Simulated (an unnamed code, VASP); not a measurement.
## Al3BAs2: VASP beside the unnamed code

The input INCAR:

```
SYSTEM = Al3BAs2
ALGO = Normal
EDIFF = 1E-6
EDIFFG = -0.04
ENCUT = 600
GGA = PE
IBRION = 2
ISIF = 3
ISMEAR = 0
LASPH = .True.
LCHARG = .False.
LREAL = .False.
LWAVE = .False.
NELM = 60
NSW = 90
PREC = Accurate
SIGMA = 0.1
```

Contents of KPOINTS:

```
k-points
0
Gamma
  4 4 4
  0 0 0
```

The input POSCAR:

```
Al3BAs2
1.0
    3.9306563400      0.0000000000      0.0000000000
    0.0000000000      3.9306563400      0.0000000000
    0.0000000000      0.0000000000      7.4426780300
Al B As
3 1 2
Direct
    0.0000000000      0.5000000000      0.6816478300
    0.5000000000      0.0000000000      0.3183521700
    0.5000000000      0.5000000000      0.0000000000
    0.0000000000      0.0000000000      0.5000000000
    0.5000000000      0.5000000000      0.6619304400
    0.5000000000      0.5000000000      0.3380695600
```

Input for the unnamed code:

```yaml
crystal:
  lattice:
    - [3.93065634, 0.0, 0.0]
    - [0.0, 3.93065634, 0.0]
    - [0.0, 0.0, 7.44267803]
  atoms:
    - { symbol: Al, position: [0.0, 0.5, 0.68164783] }
    - { symbol: Al, position: [0.5, 0.0, 0.31835217] }
    - { symbol: Al, position: [0.5, 0.5, 0.0] }
    - { symbol: B, position: [0.0, 0.0, 0.5] }
    - { symbol: As, position: [0.5, 0.5, 0.66193044] }
    - { symbol: As, position: [0.5, 0.5, 0.33806956] }
basis:
  ecutwfc: 420
kpoints:
  mp_grid: { grid: [4, 4, 4] }
hamiltonian:
  xc: pbe
scf:
  occupations: { method: gaussian, width: 0.1 }
  lower_state_search: "off"
output:
  forces: true
  stress: true
  eigenvalues: true
relax:
  adjacent_minimum: "off"
  f_tol: 0.04
  max_steps: 70
  cell: { stress_tol: 0.4 }
```

Alike in both runs: task relaxation of cell and atoms; functional PBE; k mesh 4 × 4 × 4; occupations gaussian, width 0.1 eV; no spin polarisation.

|  | VASP | unnamed code |
| --- | --- | --- |
| version | VASP 6.6.1 | unnamed code |
| potentials or method | VASP PAW PBE potentials, release 64 (Al, B, As), cutoff 600 eV | scalar-relativistic, plane waves, PAW |
| valence electrons in the cell | 22 | 42 |

The unnamed code gave:

| Property | Result |
| --- | --- |
| gap on the k mesh at the Fermi level, each at its own relaxed structure (eV) | none |
| relaxed volume (Å³/atom) | 23.91 |
| relaxed cell length with the largest relative difference (Å) | 9.444 |

**Question.** Which values does VASP return?

**Answer.** gap on the k mesh at the Fermi level, each at its own relaxed structure (eV): none; relaxed volume (Å³/atom): 23.83; relaxed cell length with the largest relative difference (Å): 9.483.

A gap of «none» marks a metal or a gap that the smearing closes. VASP's potentials hold 22 valence electrons a cell and the unnamed code's 42, so a difference there can come from the potentials and not from the codes.

The k mesh is coarse, so the values compare programs but aren't converged. Noted on VASP's run: the volume moved by over 15 %.

Time and hardware:

|  | VASP | unnamed code |
| --- | --- | --- |
| wall time | not given | 131 s |
| run on | 1 core | 1 thread |
| processor | Intel Xeon 6975P-C (Granite Rapids) | Intel Xeon at 2.7 GHz |
| launch command | `mpirun -np 1 vasp_std > vasp.out` | `dft run input.yaml --threads 1 --pin off --max-ram 2560MiB --backend cpu --events-out ev --progress --plain --runs-dir out` |

Each run was timed once on a shared host, so it is rough. The unnamed code's time covers its whole relaxation, of 17 steps. The unnamed code was a development build. These times show the scale of the cost.
